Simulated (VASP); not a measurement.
# AlNi3 in VASP: a series of runs, part 2 of 2

VASP 6.6.1. The steps go on from the part before.

## Step 5: Single point, PBE, collinear spin, ferromagnetic start (uniaxial strain along a: -1.0 %)

Input file INCAR:

```
  PREC = Accurate
  ENCUT = 520
  EDIFF = 1E-6
  ISMEAR = 0
  SIGMA = 0.1
  LREAL = False
  LASPH = True
  NELM = 150
  ALGO = Normal
  ISIF = 2
  LWAVE = False
  LCHARG = True
  ISPIN = 2
  MAGMOM = 0 0.3 0.3 0.3
  LORBIT = 11
  LMAXMIX = 4
  GGA = PE
  LELF = True
  LVHAR = True
  NBANDS = 28
```

Input file KPOINTS:

```
regular mesh
0
Gamma
  14 14 14
```

Input file POSCAR:

```
AlNi3
1.0
    3.5310121056      0.0000000000      0.0000000000
    0.0000000000      3.5755955918      0.0000000000
    0.0000000000      0.0000000000      3.5755955918
Al Ni
1 3
Direct
    0.0000000000      0.0000000000      0.0000000000
    0.0000000000      0.5000000000      0.5000000000
    0.5000000000      0.0000000000      0.5000000000
    0.5000000000      0.5000000000      0.0000000000
```

Potentials or basis: VASP PAW PBE potentials, release 64 (Al, Ni).

Run with:

```bash
cat potpaw_PBE.64/Al/POTCAR potpaw_PBE.64/Ni/POTCAR > POTCAR
mpirun -np 1 vasp_std > vasp.out
```

OUTCAR:

```text
PREC = Accurate
   ENCUT = 520
   EDIFF = 1E-6
   ISMEAR = 0
   LREAL = False
   LASPH = True
   NELM = 150
   ISIF = 2
   ISPIN = 2
   LORBIT = 11
   GGA = PE

 ion  position               nearest neighbor table
   1  0.000  0.000  0.000-   3 2.51   4 2.51   3 2.51   4 2.51   3 2.51   4 2.51   3 2.51   4 2.51
                             2 2.53   2 2.53   2 2.53   2 2.53
   2  0.000  0.500  0.500-   3 2.51   4 2.51   4 2.51   3 2.51   3 2.51   4 2.51   4 2.51   3 2.51
                             1 2.53   1 2.53   1 2.53   1 2.53
   3  0.500  0.000  0.500-   1 2.51   2 2.51   1 2.51   2 2.51   1 2.51   2 2.51   1 2.51   2 2.51
                             4 2.53   4 2.53   4 2.53   4 2.53
   4  0.500  0.500  0.000-   1 2.51   2 2.51   2 2.51   1 2.51   1 2.51   2 2.51   2 2.51   1 2.51
                             3 2.53   3 2.53   3 2.53   3 2.53

  LATTYP: Found a simple tetragonal cell.
 ALAT       =     3.5755955918
 C/A-ratio  =     0.9875311721

  Lattice vectors:

 A1 = (   0.0000000000,   3.5755955918,   0.0000000000)
 A2 = (   0.0000000000,   0.0000000000,   3.5755955918)
 A3 = (   3.5310121056,   0.0000000000,   0.0000000000)

Analysis of symmetry for initial positions (statically):
=====================================================================
 Subroutine PRICEL returns:
 Original cell was already a primitive cell.

 Routine SETGRP: Setting up the symmetry group for a
 simple tetragonal supercell.

 Subroutine GETGRP returns: Found 16 space group operations
 (whereof 16 operations were pure point group operations)
 out of a pool of 16 trial point group operations.

The static configuration has the point symmetry D_4h.

Analysis of symmetry for dynamics (positions and initial velocities):
=====================================================================
 Subroutine PRICEL returns:
 Original cell was already a primitive cell.

[... 171 lines left out ...]

  energy without entropy =      -21.88664464  energy(sigma->0) =      -21.89505400

 E-fermi :   9.5010     XC(G=0): -12.6823

 val. band max:        9.5008088931   @ k =   0.0714   0.5000   0.2143
 cond. band min:       9.5022216386   @ k =   0.2143   0.5000   0.0714
 fundamental gap:      0.0014127455
 Fermi energy:         9.5009645311

 spin component 1

 k-point     1 :       0.0000    0.0000    0.0000
  band No.  band energies     occupation
      1      -0.4522      1.00000
      2       5.2043      1.00000
      3       5.8572      1.00000
      4       5.8767      1.00000
      5       6.2081      1.00000
      6       6.2163      1.00000
[... 733 lines left out ...]
     27      24.2701      0.00000
     28      24.7255      0.00000

 [... further k-points ...]

 spin component 2

 k-point     1 :       0.0000    0.0000    0.0000
  band No.  band energies     occupation
      1      -0.4824      1.00000
      2       5.2820      1.00000
      3       6.0097      1.00000
      4       6.0260      1.00000
      5       6.4886      1.00000
      6       6.5051      1.00000
[... 733 lines left out ...]
     27      24.2761      0.00000
     28      24.7619      0.00000

 [... further k-points ...]

------------------------ aborting loop because EDIFF is reached ----------------------------------------

  FORCE on cell =-STRESS in cart. coord.  units (eV):
  Direction    XX          YY          ZZ          XY          YZ          ZX
  --------------------------------------------------------------------------------------
  -------------------------------------------------------------------------------------
  Total        0.4829445      0.1631584      0.1631584      0.0000000      0.0000000     -0.0000000
  in kB       17.1400406      5.7906075      5.7906075      0.0000000      0.0000000     -0.0000000
  external PRESSURE =       9.5737519 kB  Pullay stress =       0.0000000 kB

 VOLUME and BASIS-vectors are now :
 -----------------------------------------------------------------------------
  energy-cutoff  :      520.00
  volume of cell :       45.14
      direct lattice vectors                 reciprocal lattice vectors
     3.531012106  0.000000000  0.000000000     0.283204920  0.000000000  0.000000000
     0.000000000  3.575595592  0.000000000     0.000000000  0.279673686  0.000000000
     0.000000000  0.000000000  3.575595592     0.000000000  0.000000000  0.279673686

 POSITION                                       TOTAL-FORCE (eV/Angst)
 -----------------------------------------------------------------------------------
      0.00000      0.00000      0.00000         0.000000      0.000000      0.000000
      0.00000      1.78780      1.78780         0.000000      0.000000      0.000000
      1.76551      0.00000      1.78780         0.000000      0.000000      0.000000
      1.76551      1.78780      0.00000         0.000000      0.000000      0.000000
 -----------------------------------------------------------------------------------
    total drift:                                0.000000      0.000000      0.000000

  FREE ENERGIE OF THE ION-ELECTRON SYSTEM (eV)
  ---------------------------------------------------
  free  energy   TOTEN  =       -21.9034633581 eV

  energy  without entropy=      -21.8866446379  energy(sigma->0) =      -21.89505400

 total charge

# of ion       s       p       d       tot
------------------------------------------
    1        0.408   0.392   0.000   0.801
    2        0.493   0.516   8.378   9.386
    3        0.493   0.516   8.381   9.390
    4        0.493   0.516   8.381   9.390
--------------------------------------------------
tot          1.887   1.941  25.140  28.968

 magnetization (x)

# of ion       s       p       d       tot
------------------------------------------
    1       -0.001  -0.008   0.000  -0.009
    2       -0.003  -0.010   0.271   0.258
    3       -0.003  -0.010   0.263   0.251
    4       -0.003  -0.010   0.263   0.251
--------------------------------------------------
tot         -0.010  -0.037   0.798   0.751
```

OSZICAR:

```text
N       E                     dE             d eps       ncg     rms          rms(c)
DAV:   1     0.195190013978E+03    0.19519E+03   -0.13689E+04 32936   0.150E+03
DAV:   2    -0.136810017229E+02   -0.20887E+03   -0.19340E+03 32368   0.293E+02
DAV:   3    -0.258794350638E+02   -0.12198E+02   -0.11343E+02 35696   0.885E+01
DAV:   4    -0.261001382701E+02   -0.22070E+00   -0.22032E+00 36876   0.114E+01
DAV:   5    -0.261082976040E+02   -0.81593E-02   -0.81586E-02 37772   0.195E+00    0.195E+01
DAV:   6    -0.271699013322E+02   -0.10616E+01   -0.31756E+01 37464   0.102E+02    0.213E+01
DAV:   7    -0.219561064354E+02    0.52138E+01   -0.11899E+01 38492   0.554E+01    0.238E+00
DAV:   8    -0.219240212235E+02    0.32085E-01   -0.21415E-01 41492   0.497E+00    0.167E+00
DAV:   9    -0.219258419336E+02   -0.18207E-02   -0.58674E-02 39804   0.882E+00    0.191E+00
DAV:  10    -0.218987190169E+02    0.27123E-01   -0.30471E-02 40980   0.543E+00    0.615E-01
DAV:  11    -0.219002141611E+02   -0.14951E-02   -0.48055E-03 34836   0.593E-01    0.512E-01
DAV:  12    -0.219035616218E+02   -0.33475E-02   -0.68061E-03 41660   0.141E+00    0.286E-01
DAV:  13    -0.219034267310E+02    0.13489E-03   -0.11719E-03 40636   0.499E-01    0.941E-02
DAV:  14    -0.219034613030E+02   -0.34572E-04   -0.10418E-04 38732   0.124E-01    0.418E-02
DAV:  15    -0.219034639495E+02   -0.26465E-05   -0.95104E-06 40312   0.302E-02    0.205E-02
DAV:  16    -0.219034633581E+02    0.59139E-06   -0.22209E-06 27360   0.270E-02
   1 F= -.21903463E+02 E0= -.21895054E+02  d E =-.168187E-01  mag=     0.7082
```

stdout:

```text
POSCAR found type information on POSCAR AlNi
 POSCAR found :  2 types and       4 ions
 scaLAPACK will be used
 LDA part: xc-table for (Slater+PW92), standard interpolation
 POSCAR, INCAR and KPOINTS ok, starting setup
 FFT: planning ... GRIDC
 FFT: planning ... GRID_SOFT
 FFT: planning ... GRID
 WAVECAR not read
 entering main loop
```

It took 9.8 min on 1 thread of Oxide Virtual Turin-like, shared host; peak memory 0.53 GiB.

Results:

```yaml
Free_energy: -21.9035 eV
Pressure: 1.0 GPa
Net_moment: 0.71 μB per cell
Site_moments: Al -0.01; Ni +0.26, +0.25 (each value once) μB
Valence_electrons_inside_the_program's_atomic_spheres: Al 0.80; Ni 9.39
```

Stress tensor (GPa, compression positive):
```
1.71 0.00 0.00
0.00 0.58 0.00
0.00 0.00 0.58
```

Caveat: the cell differs from its parent crystal (uniaxial strain along a: -1.0 %).

## Step 6: Overview

```tsv
cell	k mesh	gap on the mesh (eV)	pressure (GPa)	moment (μB)
a = 3.330 Å, 4 atoms	12 × 12 × 12	none	59.6	0.44
a = 3.422 Å, 4 atoms	12 × 12 × 12	none	29.7	0.62
a = 3.484 Å, 4 atoms	12 × 12 × 12	none	14.9	0.67
a = 3.531, b = 3.576, c = 3.576 Å, 4 atoms	14 × 14 × 14	none	1.0	0.71
```

Alike in all rows: task single point; level PBE; potentials or basis VASP PAW PBE potentials, release 64 (Al, Ni); spin collinear, ferromagnetic start; cutoff (eV) 520; smearing gaussian 0.1 eV.

Caveats: the cell stands under pressure (at least some runs).

Total energies depend on the potentials used, so only differences within one code and one set of settings carry meaning.
